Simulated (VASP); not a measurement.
# Sn8O14F (a cell with a defect) in VASP: single point with PBE

Aim: the single point of Sn8O14F (a cell with a defect) with PBE.

Everything below comes from runs of VASP 6.6.1. Logs are shortened: lines on timing, memory, paths and dates and some standing lists are left out, and cuts for length are marked.

### 1 The cell of the first run

The cell holds a defect, 23 atoms: a = 6.701 Å, b = 6.701 Å, c = 6.373 Å, α = 90.00°, β = 90.00°, γ = 90.00°.

### 2 Single point, PBE

The input, INCAR:

```
SYSTEM = Sn8O14F
PREC = Accurate
ENCUT = 520
EDIFF = 1E-7
ISMEAR = 0
SIGMA = 0.02
LREAL = Auto
LASPH = .True.
NELM = 80
ALGO = Normal
ISIF = 2
LWAVE = .False.
LCHARG = .False.
GGA = PE
NBANDS = 118
NELECT = 202.0
```

The input, KPOINTS:

```
Automatic mesh
0
Gamma
  2 2 2
  0 0 0
```

The input, POSCAR:

```
Sn8O14F
1.0
   -4.7380000000     -4.7380000000      0.0000000000
    4.7380000000     -4.7380000000      0.0000000000
    0.0000000000      0.0000000000      6.3730000000
Sn O F
8 14 1
Direct
    0.5054862811      0.5047994935      0.0055614310
    0.0223224989      0.4942403968      0.2512876196
    0.5067823976      0.5053068805      0.4968233171
   -0.0068706205      0.4924877585      0.7522948376
   -0.0378227100     -0.0120422119      0.0096419269
    0.3775036935      0.0075716547      0.2277407814
   -0.0183671380     -0.0044437526      0.5092483917
    0.5256538624      0.0067182355      0.7108722737
    0.2001111228      0.4905155129     -0.0116342382
    0.0377717391      0.1833483537      0.2476891574
    0.8122420853      0.5084138877      0.0151882944
    0.0436080625      0.8048955255      0.2537492547
    0.1995717602      0.4890322921      0.5142283069
   -0.0413589067      0.1854146264      0.7641653852
    0.8138045589      0.5012872520      0.4892733407
   -0.0144426973      0.8014222246      0.7600553899
    0.4805058041      0.7035121359      0.2509127569
    0.4894247573      0.3044832208      0.2509854072
    0.6888604897     -0.0024774166      0.4526168210
    0.5172303715      0.7042749050      0.7520461321
    0.2837292106      0.0114390038      0.5358160992
    0.5234524061      0.3071499578      0.7523674878
    0.6424442803      0.0011430984      0.0147829907
```

Potentials or basis: VASP PAW PBE potentials, release 64 (Sn_d, O, F).

The run is started by

```console
$ cat potpaw_PBE.64/Sn_d/POTCAR potpaw_PBE.64/O/POTCAR potpaw_PBE.64/F/POTCAR > POTCAR
$ mpirun -np 1 vasp_std > vasp.out
```

OUTCAR:

```text
SYSTEM = Sn8O14F
   PREC = Accurate
   ENCUT = 520
   EDIFF = 1E-7
   ISMEAR = 0
   LREAL = Auto
   LASPH = .True.
   NELM = 80
   ISIF = 2
   GGA = PE
   NELECT = 202.0

 ion  position               nearest neighbor table
   1  0.505  0.505  0.006-   9 2.05  11 2.06  17 2.06  18 2.06  22 2.09  20 2.10   3 3.13   3 3.24
                             2 3.60   4 3.65   6 3.72   6 3.75
   2  0.022  0.494  0.251-  13 2.05   9 2.06  11 2.06  15 2.06  10 2.09  12 2.09   4 3.19   4 3.20
                             1 3.60   3 3.60   5 3.67   7 3.73   5 3.75   7 3.75
   3  0.507  0.505  0.497-  15 2.06  17 2.06  13 2.06  18 2.07  22 2.10  20 2.10   1 3.13   1 3.24
                             2 3.60   8 3.61   8 3.63   4 3.64
   4  0.993  0.492  0.752-   9 2.05  13 2.05  15 2.06  11 2.07  16 2.07  14 2.07   2 3.19   2 3.20
                             3 3.64   1 3.65   7 3.67   5 3.71   7 3.71
   5  0.962  0.988  0.010-  16 2.03  14 2.05  12 2.05  10 2.07  23 2.14   6 3.11   7 3.19   7 3.19
                             8 3.49   2 3.67   4 3.71   2 3.75
   6  0.378  0.008  0.228-  21 2.06  18 2.13  17 2.16  23 2.24  19 2.53  10 2.57  12 2.62   5 3.11
                             7 3.20   8 3.24   8 3.44   1 3.72   1 3.75
   7  0.982  0.996  0.509-  19 1.99  21 2.03  16 2.06  14 2.07  12 2.11  10 2.12   5 3.19   5 3.19
                             6 3.20   8 3.32   4 3.67   4 3.71   2 3.73   2 3.75
   8  0.526  0.007  0.711-  21 1.97  19 1.98  22 2.03  20 2.04  23 2.09   6 3.24   7 3.32   6 3.44
                             5 3.49   3 3.61   3 3.63
   9  0.200  0.491  0.988-   4 2.05   1 2.05   2 2.06
  10  0.038  0.183  0.248-   5 2.07   2 2.09   7 2.12   6 2.57
  11  0.812  0.508  0.015-   1 2.06   2 2.06   4 2.07
  12  0.044  0.805  0.254-   5 2.05   2 2.09   7 2.11   6 2.62
  13  0.200  0.489  0.514-   4 2.05   2 2.05   3 2.06
  14  0.959  0.185  0.764-   5 2.05   7 2.07   4 2.07
  15  0.814  0.501  0.489-   3 2.06   2 2.06   4 2.06
  16  0.986  0.801  0.760-   5 2.03   7 2.06   4 2.07
  17  0.481  0.704  0.251-   1 2.06   3 2.06   6 2.16
  18  0.489  0.304  0.251-   1 2.06   3 2.07   6 2.13
  19  0.689  0.998  0.453-   8 1.98   7 1.99   6 2.53
  20  0.517  0.704  0.752-   8 2.04   1 2.10   3 2.10
  21  0.284  0.011  0.536-   8 1.97   7 2.03   6 2.06
  22  0.523  0.307  0.752-   8 2.03   1 2.09   3 2.10
  23  0.642  0.001  0.015-   8 2.09   5 2.14   6 2.24

  LATTYP: Found a simple tetragonal cell.
 ALAT       =     6.7005438585
 C/A-ratio  =     0.9511168249

  Lattice vectors:

 A1 = (  -4.7380000000,  -4.7380000000,   0.0000000000)
 A2 = (   4.7380000000,  -4.7380000000,   0.0000000000)
 A3 = (   0.0000000000,   0.0000000000,   6.3730000000)

Analysis of symmetry for initial positions (statically):
=====================================================================
 Subroutine PRICEL returns:
 Original cell was already a primitive cell.

 Routine SETGRP: Setting up the symmetry group for a
 simple tetragonal supercell.
[... 157 lines left out ...]
   EMIN   =  10.00;   EMAX   =-10.00  energy-range for DOS
   EFERMI =   0.00;   METHOD = LEGACY
   ISMEAR =     0;   SIGMA  =   0.02  broadening in eV -4-tet -1-fermi 0-gaus
   EFERMI_NEDOS =   21; number of points for ismear=-14 and -15
   IALGO  =     38    algorithm
   IMIX   =      4    mixing-type and parameters
     AMIX     =   0.40;   BMIX     =  1.00
     AMIX_MAG =   1.60;   BMIX_MAG =  1.00
  volume/ion in A,a.u.               =      12.44        83.95
  Fermi-wavevector in a.u.,A,eV,Ry     =   1.457708  2.754669 28.911201  2.124913
  Thomas-Fermi vector in A             =   2.574478
   LORBIT       =      0    0 simple, 1 ext, 2 COOP (PROOUT), +10 PAW based schemes
   GGA     = PE    functional components
   LHFCALC =     F    Hartree Fock is set to
   AEXX    =    0.0000 exact exchange contribution
   IVDW    =     0    specifies the selected vdW correction
   LEPSILON=     F    determine dielectric tensor
   LRPA    =     F    only Hartree local field effects (RPA)
 non-spin polarized calculation
 Gauss-broadening in eV      SIGMA  =   0.02
  energy-cutoff  :      520.00
  volume of cell :      286.13
 maximum number of plane-waves:      7760
 NGX is ok and might be reduce to    50

 number of electron     201.9999967 magnetization

 Free energy of the ion-electron system (eV)
  ---------------------------------------------------
  ext. energy  EPLUGINS =         0.00000000
  ---------------------------------------------------
  free energy    TOTEN  =      -143.68998149 eV

  energy without entropy =     -143.68998149  energy(sigma->0) =     -143.68998149

 E-fermi :   7.6005     XC(G=0): -11.0778

 val. band max:        7.4947772875   @ k =   0.5000   0.5000   0.5000
 cond. band min:       8.0870699176   @ k =   0.5000   0.0000   0.0000
 fundamental gap:      0.5922926301
 Fermi energy:         7.6005206155

 k-point     1 :       0.0000    0.0000    0.0000
  band No.  band energies     occupation
      1     -18.5517      2.00000
      2     -15.3180      2.00000
      3     -15.2559      2.00000
      4     -14.9902      2.00000
      5     -14.8523      2.00000
      6     -14.8181      2.00000
[... 917 lines left out ...]
    112      13.4936      0.00000
    113      14.0984      0.00000
 [bands above 113 left out]

------------------------ aborting loop because EDIFF is reached ----------------------------------------

  FORCE on cell =-STRESS in cart. coord.  units (eV):
  Direction    XX          YY          ZZ          XY          YZ          ZX
  --------------------------------------------------------------------------------------
  -------------------------------------------------------------------------------------
  Total        5.8294095      5.6119940     10.4466006      3.6727801      0.8097480      0.5393980
  in kB       32.6415761     31.4241656     58.4953773     20.5656045      4.5341557      3.0203406
  external PRESSURE =      40.8537064 kB  Pullay stress =       0.0000000 kB

 VOLUME and BASIS-vectors are now :
 -----------------------------------------------------------------------------
  energy-cutoff  :      520.00
  volume of cell :      286.13
      direct lattice vectors                 reciprocal lattice vectors
    -4.738000000 -4.738000000  0.000000000    -0.105529759 -0.105529759  0.000000000
     4.738000000 -4.738000000  0.000000000     0.105529759 -0.105529759  0.000000000
     0.000000000  0.000000000  6.373000000     0.000000000  0.000000000  0.156911972

 POSITION                                       TOTAL-FORCE (eV/Angst)
 -----------------------------------------------------------------------------------
     -0.00325     -4.78673      0.03544         0.011002      0.030044      0.055804
      2.23595     -2.44747      1.60146         0.120249      0.131259      0.026959
     -0.00699     -4.79528      3.16625        -0.019063      0.026061     -0.008462
     -2.37204     -7.03885      4.79438         0.023619      0.014503      0.068999
      0.12215     -9.23974      0.06145        -0.659563     -0.920016     -0.045809
     -1.75274     -1.82449      1.45139        -0.126903     -0.092333     -0.780495
[... 15 lines left out ...]
     -1.02484     -3.93539      4.79484         0.039068      0.052926      0.064484
     -3.03848     -3.04932      0.09421        -1.463692     -1.308844     -0.080303
 -----------------------------------------------------------------------------------
    total drift:                                0.015912     -0.002525      0.013039

  FREE ENERGIE OF THE ION-ELECTRON SYSTEM (eV)
  ---------------------------------------------------
  free  energy   TOTEN  =      -143.6899814946 eV

  energy  without entropy=     -143.6899814946  energy(sigma->0) =     -143.68998149
```

OSZICAR:

```text
N       E                     dE             d eps       ncg     rms          rms(c)
DAV:   1     0.385881759763E+04    0.38588E+04   -0.84779E+04  2028   0.273E+03
DAV:   2     0.826931886348E+03   -0.30319E+04   -0.29100E+04  1888   0.864E+02
DAV:   3    -0.589746029058E+02   -0.88591E+03   -0.85175E+03  2058   0.332E+02
DAV:   4    -0.162050897558E+03   -0.10308E+03   -0.10117E+03  2200   0.123E+02
DAV:   5    -0.166234868748E+03   -0.41840E+01   -0.41409E+01  2232   0.247E+01    0.298E+01
DAV:   6    -0.143141528562E+03    0.23093E+02   -0.86661E+01  2896   0.720E+01    0.106E+01
DAV:   7    -0.143836850856E+03   -0.69532E+00   -0.11074E+01  2072   0.108E+01    0.662E+00
DAV:   8    -0.143789754557E+03    0.47096E-01   -0.19425E+00  2712   0.798E+00    0.210E+00
DAV:   9    -0.143683553718E+03    0.10620E+00   -0.40671E-01  2784   0.472E+00    0.543E-01
DAV:  10    -0.143688848253E+03   -0.52945E-02   -0.10277E-01  2488   0.139E+00    0.299E-01
DAV:  11    -0.143689702010E+03   -0.85376E-03   -0.89851E-03  2432   0.538E-01    0.175E-01
DAV:  12    -0.143689990287E+03   -0.28828E-03   -0.28345E-03  2528   0.256E-01    0.647E-02
DAV:  13    -0.143689976551E+03    0.13737E-04   -0.33311E-04  2560   0.105E-01    0.276E-02
DAV:  14    -0.143689984051E+03   -0.75002E-05   -0.17474E-04  2240   0.540E-02    0.182E-02
DAV:  15    -0.143689982270E+03    0.17805E-05   -0.21078E-05  2408   0.230E-02    0.982E-03
DAV:  16    -0.143689981529E+03    0.74195E-06   -0.83391E-06  2480   0.130E-02    0.218E-03
DAV:  17    -0.143689981557E+03   -0.28765E-07   -0.11436E-06  2208   0.480E-03    0.944E-04
DAV:  18    -0.143689981495E+03    0.62682E-07   -0.11482E-07  1224   0.178E-03
   1 F= -.14368998E+03 E0= -.14368998E+03  d E =-.102104E-14
```

stdout:

```text
POSCAR found type information on POSCAR SnO F
 POSCAR found :  3 types and      23 ions
 scaLAPACK will be used
 LDA part: xc-table for (Slater+PW92), standard interpolation
 POSCAR, INCAR and KPOINTS ok, starting setup
 FFT: planning ... GRIDC
 FFT: planning ... GRID_SOFT
 FFT: planning ... GRID
 WAVECAR not read
 entering main loop
 the old and the new charge density differ
 old charge density:   203.00000 new  202.00000
    0.298E+01
```

It took 14 min on 1 thread of Intel Xeon (Emerald Rapids), shared host; peak memory 0.44 GiB.

What came out:

```
Free energy   : -143.6900 eV
Largest force : 1.965 eV/Å
```

Forces on the atoms (eV/Å):
```
Sn   0.011  0.030  0.056
Sn   0.120  0.131  0.027
Sn  -0.019  0.026 -0.008
Sn   0.024  0.015  0.069
Sn  -0.660 -0.920 -0.046
Sn  -0.127 -0.092 -0.780
Sn   0.109  0.075 -0.022
Sn   0.402  0.439  0.160
O    0.038  0.039  0.053
O    0.631  0.384  0.097
O    0.047  0.047 -0.053
O    0.385  0.564  0.028
O    0.066  0.029  0.018
O    0.050  0.125  0.194
O    0.028  0.040  0.170
O    0.225  0.123  0.171
O   -0.082 -0.030  0.030
O   -0.071 -0.088  0.019
O    0.092  0.099  0.270
O    0.044  0.063  0.068
O    0.111  0.155 -0.504
O    0.039  0.053  0.064
F   -1.464 -1.309 -0.080
```

Levels at points of the mesh, in eV from the Fermi level:
```csv
k point,band 97,band 98,band 99,band 100,band 101,band 102,band 103,band 104,band 105,band 106
"(0.00, 0.00, 0.00)",-2.36,-2.28,-2.16,-1.97,-1.58,0.94,1.68,2.23,3.00,3.02
"(0.50, 0.00, 0.00)",-2.42,-2.25,-2.25,-1.70,-0.76,0.49,1.56,2.80,2.85,3.58
"(0.00, 0.50, 0.00)",-2.48,-2.32,-2.10,-1.84,-0.46,1.44,1.60,2.26,3.13,3.58
"(0.50, 0.50, 0.00)",-2.38,-2.29,-1.94,-1.86,-0.43,0.98,2.51,2.64,2.68,3.56
"(0.00, 0.00, 0.50)",-2.25,-2.19,-2.05,-1.68,-0.62,0.80,1.74,2.62,2.99,3.17
"(0.50, 0.00, 0.50)",-2.30,-2.24,-2.12,-1.63,-0.62,1.02,1.43,2.69,3.17,3.57
"(0.00, 0.50, 0.50)",-2.29,-2.20,-1.86,-1.82,-0.20,1.63,2.13,2.76,2.88,3.19
"(0.50, 0.50, 0.50)",-2.41,-2.39,-2.03,-1.95,-0.11,1.35,2.08,3.32,3.70,3.75
```

Caveat: the k points lie up to 0.49 Å⁻¹ apart; the cell carries a net charge on a neutralising background, which shifts energy and pressure; the cell is charged against a uniform background, so pressure and absolute levels hang on convention; spin-orbit coupling is left out, which moves the levels of the heavy elements.
